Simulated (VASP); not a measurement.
Input of a VASP 6.6.1 run:

File INCAR:

```
SYSTEM = SnSe
PREC = Accurate ; ENCUT = 500
EDIFF = 1E-6 ; ISMEAR = 0
SIGMA = 0.02 ; LREAL = .FALSE.
LASPH = .TRUE. ; NELM = 120
ALGO = Normal ; ISIF = 2
LWAVE = .FALSE. ; LCHARG = .FALSE.
GGA = CA ; NBANDS = 17
GGA_COMPAT = .FALSE.
```

KPOINTS

```
Automatic mesh
0
G
  6 6 6
  0 0 0
```

Contents of POSCAR:

```
SnSe
1.0
    0.0000000000      3.0100000000      2.9698666667
    3.0100000000      0.0000000000      2.9698666667
    3.0100000000      3.0100000000      0.0000000000
Sn Se
1 1
Direct
    0.0000000000      0.0000000000      0.0000000000
    0.5000000000      0.5000000000      0.5000000000
```

Potentials or basis: VASP PAW LDA potentials, release 64 (Sn_d, Se).

Launch:

```bash
$ cat potpaw_LDA.64/Sn_d/POTCAR potpaw_LDA.64/Se/POTCAR > POTCAR
$ mpirun -np 1 vasp_std > vasp.out
```

**Question.** Predict the band gap on the k mesh.

**Answer.** 0.69 eV.

**Question.** Estimate the pressure.

**Answer.** -2.9 GPa.

Stress tensor (GPa, compression positive):
```
-3.47  0.00  0.00
 0.00 -3.47  0.00
 0.00  0.00 -1.88
```

Caveat: semilocal functionals underestimate gaps, and a narrow one can read as zero; spin-orbit coupling is left out, which moves the levels of the heavy elements. A k mesh can miss the band edges.

Run time: the LDA single point behind this (2 atoms in its input) took 14 s on one MPI rank of Intel Xeon 8481C. The host was shared with other jobs, which can slow a run.
